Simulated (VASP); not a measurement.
# CdI2 (P-3m1) in VASP: single point with r2SCAN+rVV10

Aim: the single point of CdI2 with r2SCAN+rVV10.

Everything below comes from runs of VASP 6.6.1. Logs are shortened: lines on timing, memory, paths and dates and some standing lists are left out, and cuts for length are marked.

**1. The cell of the first run**

The structure is trigonal, space group P-3m1 (No. 164). The conventional cell has a = 4.249 Å, b = 4.249 Å, c = 34.431 Å, α = 90.00°, β = 90.00°, γ = 120.00°. Within 3.9 Å of Cd (site symmetry 3m) lie 6 I at 2.99 to 3.00 Å. Cd (site symmetry 3m) has 6 I at 2.99 to 3.00 Å within 3.9 Å. Cd (site symmetry -3m) has 6 I at 3.00 Å within 3.9 Å. Within 3.9 Å of I (site symmetry 3m) lie 3 Cd at 3.00 Å. I (site symmetry 3m) has 3 Cd at 3.00 Å within 3.9 Å. Within 3.9 Å of I (site symmetry 3m) lie 3 Cd at 2.99 Å. Within 3.9 Å of I (site symmetry 3m) lie 3 Cd at 3.00 Å. Within 3.9 Å of I (site symmetry 3m) lie 3 Cd at 2.99 Å.

**2. Single point, r2SCAN+rVV10**

POSCAR reads:

```
CdI2
1.0
    4.2487582184      0.0000000000      0.0000000000
   -2.1243791092      3.6795325517      0.0000000000
    0.0000000000      0.0000000000     34.4312534293
Cd I
5 10
Direct
    0.6666666667      0.3333333333      0.7999740059
    0.0000000000      0.0000000000      0.3999843034
    0.3333333333      0.6666666667      0.2000259941
    0.0000000000      0.0000000000      0.6000156966
    0.0000000000      0.0000000000      0.0000000000
    0.6666666667      0.3333333333      0.9500885714
    0.3333333333      0.6666666667      0.0499114286
    0.6666666667      0.3333333333      0.1501119443
    0.3333333333      0.6666666667      0.4498852121
    0.3333333333      0.6666666667      0.8498880557
    0.6666666667      0.3333333333      0.3500710938
    0.0000000000      0.0000000000      0.7500709713
    0.3333333333      0.6666666667      0.6499289062
    0.6666666667      0.3333333333      0.5501147879
    0.0000000000      0.0000000000      0.2499290287
```

INCAR.step1 reads:

```
SYSTEM = CdI2
ALGO     = Normal         ! electronic algorithm
EDIFF    = 1E-5           ! SCF threshold, eV
ENCUT    = 550            ! plane-wave cutoff, eV
GGA      = PE             ! functional
GGA_COMPAT= .FALSE.      
ISMEAR   = -1             ! smearing method
LASPH    = .TRUE.         ! aspherical terms in the spheres
LCHARG   = .FALSE.        ! write CHGCAR
LREAL    = .FALSE.        ! projectors in reciprocal space
LWAVE    = .TRUE.         ! write WAVECAR
NBANDS   = 78             ! bands
NELM     = 120            ! most SCF steps
PREC     = Accurate       ! precision mode
SIGMA    = 0.02           ! smearing width, eV
```

INCAR.step2 reads:

```
SYSTEM = CdI2
ALGO     = Normal         ! electronic algorithm
BPARAM   = 11.95        
CPARAM   = 0.0093       
EDIFF    = 1E-6           ! SCF threshold, eV
ENCUT    = 550            ! plane-wave cutoff, eV
GGA_COMPAT= .FALSE.      
ISIF     = 2              ! what is computed and relaxed
ISMEAR   = -1             ! smearing method
ISTART   = 1            
IVDW_NL  = 2            
LASPH    = .TRUE.         ! aspherical terms in the spheres
LCHARG   = .FALSE.        ! write CHGCAR
LMIXTAU  = .TRUE.       
LREAL    = .FALSE.        ! projectors in reciprocal space
LUSE_VDW = .TRUE.       
LWAVE    = .FALSE.        ! write WAVECAR
METAGGA  = R2SCAN         ! meta-GGA
NBANDS   = 78             ! bands
NELM     = 120            ! most SCF steps
PREC     = Accurate       ! precision mode
SIGMA    = 0.02           ! smearing width, eV
```

KPOINTS reads:

```
k-points
0
G
  6 6 2
  0 0 0
```

Potentials or basis: VASP PAW PBE potentials, release 64 (Cd, I).

On the command line:

```console
$ cat potpaw_PBE.64/Cd/POTCAR potpaw_PBE.64/I/POTCAR > POTCAR
$ cp INCAR.step1 INCAR
$ mpirun -np 1 vasp_std > vasp.out
$ cp INCAR.step2 INCAR
$ mpirun -np 1 vasp_std > vasp.out
```

OUTCAR:

```text
SYSTEM = CdI2
   BPARAM = 11.95
   EDIFF = 1E-6
   ENCUT = 550
   ISIF = 2
   ISMEAR = -1
   ISTART = 1
   IVDW_NL = 2
   LASPH = .TRUE.
   LREAL = .FALSE.
   METAGGA = R2SCAN
   NELM = 120
   PREC = Accurate

 ion  position               nearest neighbor table
   1  0.667  0.333  0.800-  12 2.99  12 2.99  12 2.99  10 3.00  10 3.00  10 3.00
   2  0.000  0.000  0.400-   9 2.99   9 2.99   9 2.99  11 3.00  11 3.00  11 3.00
   3  0.333  0.667  0.200-  15 2.99  15 2.99  15 2.99   8 3.00   8 3.00   8 3.00
   4  0.000  0.000  0.600-  14 2.99  14 2.99  14 2.99  13 3.00  13 3.00  13 3.00
   5  0.000  0.000  0.000-   6 3.00   7 3.00   6 3.00   7 3.00   6 3.00   7 3.00
   6  0.667  0.333  0.950-   5 3.00   5 3.00   5 3.00
   7  0.333  0.667  0.050-   5 3.00   5 3.00   5 3.00
   8  0.667  0.333  0.150-   3 3.00   3 3.00   3 3.00
   9  0.333  0.667  0.450-   2 2.99   2 2.99   2 2.99
  10  0.333  0.667  0.850-   1 3.00   1 3.00   1 3.00
  11  0.667  0.333  0.350-   2 3.00   2 3.00   2 3.00
  12  0.000  0.000  0.750-   1 2.99   1 2.99   1 2.99
  13  0.333  0.667  0.650-   4 3.00   4 3.00   4 3.00
  14  0.667  0.333  0.550-   4 2.99   4 2.99   4 2.99
  15  0.000  0.000  0.250-   3 2.99   3 2.99   3 2.99

  LATTYP: Found a hexagonal cell.
 ALAT       =     4.2487582184
 C/A-ratio  =     8.1038392065

  Lattice vectors:

 A1 = (   4.2487582184,   0.0000000000,   0.0000000000)
 A2 = (  -2.1243791092,   3.6795325517,   0.0000000000)
 A3 = (   0.0000000000,   0.0000000000,  34.4312534293)

Analysis of symmetry for initial positions (statically):
=====================================================================
 Subroutine PRICEL returns:
 Original cell was already a primitive cell.

 Routine SETGRP: Setting up the symmetry group for a
 hexagonal supercell.

 Subroutine GETGRP returns: Found 12 space group operations
 (whereof 12 operations were pure point group operations)
 out of a pool of 24 trial point group operations.

The static configuration has the point symmetry D_3d.

Analysis of symmetry for dynamics (positions and initial velocities):
=====================================================================
 Subroutine PRICEL returns:
 Original cell was already a primitive cell.

 Routine SETGRP: Setting up the symmetry group for a
 hexagonal supercell.

 Subroutine GETGRP returns: Found 12 space group operations
 (whereof 12 operations were pure point group operations)
[... 131 lines left out ...]
   EFERMI =   0.00;   METHOD = LEGACY
   ISMEAR =    -1;   SIGMA  =   0.02  broadening in eV -4-tet -1-fermi 0-gaus
   EFERMI_NEDOS =   21; number of points for ismear=-14 and -15
   IALGO  =     38    algorithm
   IMIX   =      4    mixing-type and parameters
     AMIX     =   0.40;   BMIX     =  1.00
     AMIX_MAG =   1.60;   BMIX_MAG =  1.00
  volume/ion in A,a.u.               =      35.89       242.17
  Fermi-wavevector in a.u.,A,eV,Ry     =   1.019499  1.926574 14.141598  1.039378
  Thomas-Fermi vector in A             =   2.153016
   LORBIT       =      0    0 simple, 1 ext, 2 COOP (PROOUT), +10 PAW based schemes
   METAGGA = R2SCAN    functional components
   LHFCALC =     F    Hartree Fock is set to
   AEXX    =    0.0000 exact exchange contribution
   IVDW_NL    =     2    kernel type
   BPARAM     =11.9500
   IVDW    =     0    specifies the selected vdW correction
   LEPSILON=     F    determine dielectric tensor
   LRPA    =     F    only Hartree local field effects (RPA)
 non-spin polarized calculation
  energy-cutoff  :      550.00
  volume of cell :      538.28
 maximum number of plane-waves:     15814
   NGX = 17   NGY = 17   NGZ =131

 number of electron     129.9999983 magnetization

 Free energy of the ion-electron system (eV)
  ---------------------------------------------------
  ext. energy  EPLUGINS =         0.00000000
  ---------------------------------------------------
  free energy    TOTEN  =      -352.59396355 eV

  energy without entropy =     -352.59396355  energy(sigma->0) =     -352.59396355

 E-fermi :   2.1300     XC(G=0):  -9.0429

 val. band max:        1.6576068381   @ k =   0.1667  -0.0000   0.0000
 cond. band min:       4.3321244443   @ k =   0.5000   0.0000   0.5000
 fundamental gap:      2.6745176062
 Fermi energy:         2.1300193340

 k-point     1 :       0.0000    0.0000    0.0000
  band No.  band energies     occupation
      1     -10.8106      2.00000
      2     -10.7635      2.00000
      3     -10.7622      2.00000
      4     -10.6578      2.00000
      5     -10.6532      2.00000
      6     -10.2768      2.00000
[... 1109 lines left out ...]
     76       8.2031      0.00000
     77       8.4310      0.00000
 [bands above 77 left out]

------------------------ aborting loop because EDIFF is reached ----------------------------------------

  FORCE on cell =-STRESS in cart. coord.  units (eV):
  Direction    XX          YY          ZZ          XY          YZ          ZX
  --------------------------------------------------------------------------------------
  -------------------------------------------------------------------------------------
  Total        0.7874138      0.7874138      0.8386434     -0.0000000      0.0000000     -0.0000000
  in kB        2.3437219      2.3437219      2.4962059     -0.0000000      0.0000000     -0.0000000
  external PRESSURE =       2.3945499 kB  Pullay stress =       0.0000000 kB

 VOLUME and BASIS-vectors are now :
 -----------------------------------------------------------------------------
  energy-cutoff  :      550.00
  volume of cell :      538.28
      direct lattice vectors                 reciprocal lattice vectors
     4.248758218  0.000000000  0.000000000     0.235362887  0.135886826  0.000000000
    -2.124379109  3.679532552  0.000000000     0.000000000  0.271773652  0.000000000
     0.000000000  0.000000000 34.431253429     0.000000000  0.000000000  0.029043381

 POSITION                                       TOTAL-FORCE (eV/Angst)
 -----------------------------------------------------------------------------------
      2.12438      1.22651     27.54411         0.000000      0.000000      0.000471
      0.00000      0.00000     13.77196        -0.000000     -0.000000     -0.001095
     -0.00000      2.45302      6.88715        -0.000000      0.000000     -0.000471
      0.00000      0.00000     20.65929        -0.000000     -0.000000      0.001095
      0.00000      0.00000      0.00000        -0.000000      0.000000      0.000000
      2.12438      1.22651     32.71274         0.000000     -0.000000     -0.038270
     -0.00000      2.45302      1.71851        -0.000000      0.000000      0.038270
      2.12438      1.22651      5.16854         0.000000      0.000000     -0.037769
     -0.00000      2.45302     15.49011        -0.000000      0.000000      0.039004
     -0.00000      2.45302     29.26271        -0.000000      0.000000      0.037769
      2.12438      1.22651     12.05339        -0.000000     -0.000000     -0.038246
      0.00000      0.00000     25.82588         0.000000      0.000000     -0.037606
     -0.00000      2.45302     22.37787         0.000000      0.000000      0.038246
      2.12438      1.22651     18.94114         0.000000     -0.000000     -0.039004
      0.00000      0.00000      8.60537        -0.000000     -0.000000      0.037606
 -----------------------------------------------------------------------------------
    total drift:                               -0.000000      0.000000      0.000000

  FREE ENERGIE OF THE ION-ELECTRON SYSTEM (eV)
  ---------------------------------------------------
  free  energy   TOTEN  =      -352.5939635506 eV

  energy  without entropy=     -352.5939635506  energy(sigma->0) =     -352.59396355
```

OSZICAR.step1:

```text
N       E                     dE             d eps       ncg     rms          rms(c)
DAV:   1     0.909050752355E+03    0.90905E+03   -0.57703E+04  2184   0.150E+03
DAV:   2     0.438178374105E+02   -0.86523E+03   -0.83923E+03  2594   0.314E+02
DAV:   3    -0.275091640039E+02   -0.71327E+02   -0.70872E+02  2458   0.872E+01
DAV:   4    -0.290970256631E+02   -0.15879E+01   -0.15852E+01  2564   0.128E+01
DAV:   5    -0.291339772061E+02   -0.36952E-01   -0.36945E-01  2642   0.202E+00    0.139E+01
DAV:   6    -0.275771693566E+02    0.15568E+01   -0.31724E+00  2396   0.969E+00    0.121E+01
DAV:   7    -0.275032597795E+02    0.73910E-01   -0.18900E+00  2350   0.441E+00    0.286E+00
DAV:   8    -0.274634916666E+02    0.39768E-01   -0.31409E-01  2342   0.305E+00    0.163E+00
DAV:   9    -0.274644937948E+02   -0.10021E-02   -0.38916E-02  2482   0.961E-01    0.421E-01
DAV:  10    -0.274632683945E+02    0.12254E-02   -0.81731E-03  2444   0.563E-01    0.116E-01
DAV:  11    -0.274632661979E+02    0.21967E-05   -0.61809E-04  2492   0.929E-02    0.893E-02
DAV:  12    -0.274632791753E+02   -0.12977E-04   -0.85561E-05  2426   0.414E-02    0.481E-02
DAV:  13    -0.274632953999E+02   -0.16225E-04   -0.63537E-05  2104   0.253E-02    0.774E-02
DAV:  14    -0.274632904548E+02    0.49451E-05   -0.96591E-06  1346   0.131E-02
   1 F= -.27463290E+02 E0= -.27463290E+02  d E =-.339176E-11
```

Run time: 1.7 h. Hardware: 1 thread of Oxide Virtual Turin-like, shared host; peak memory 1.9 GiB.

What came out:

- Free energy: -352.5940 eV
- Pressure: 0.2 GPa
- Largest force: 0.039 eV/Å
- Band gap on the k mesh: 2.67 eV (least direct gap 2.83 eV)

Forces in eV/Å, atoms in the order of the input:
```
Cd   0.000  0.000  0.000
Cd   0.000  0.000 -0.001
Cd   0.000  0.000  0.000
Cd   0.000  0.000  0.001
Cd   0.000  0.000  0.000
I    0.000  0.000 -0.038
I    0.000  0.000  0.038
I    0.000  0.000 -0.038
I    0.000  0.000  0.039
I    0.000  0.000  0.038
I    0.000  0.000 -0.038
I    0.000  0.000 -0.038
I    0.000  0.000  0.038
I    0.000  0.000 -0.039
I    0.000  0.000  0.038
```

Caveat: the PAW data sets were made with another functional, which shifts forces and pressure a little; spin-orbit coupling is left out, which moves the levels of the heavy elements. A k mesh can miss the band edges.
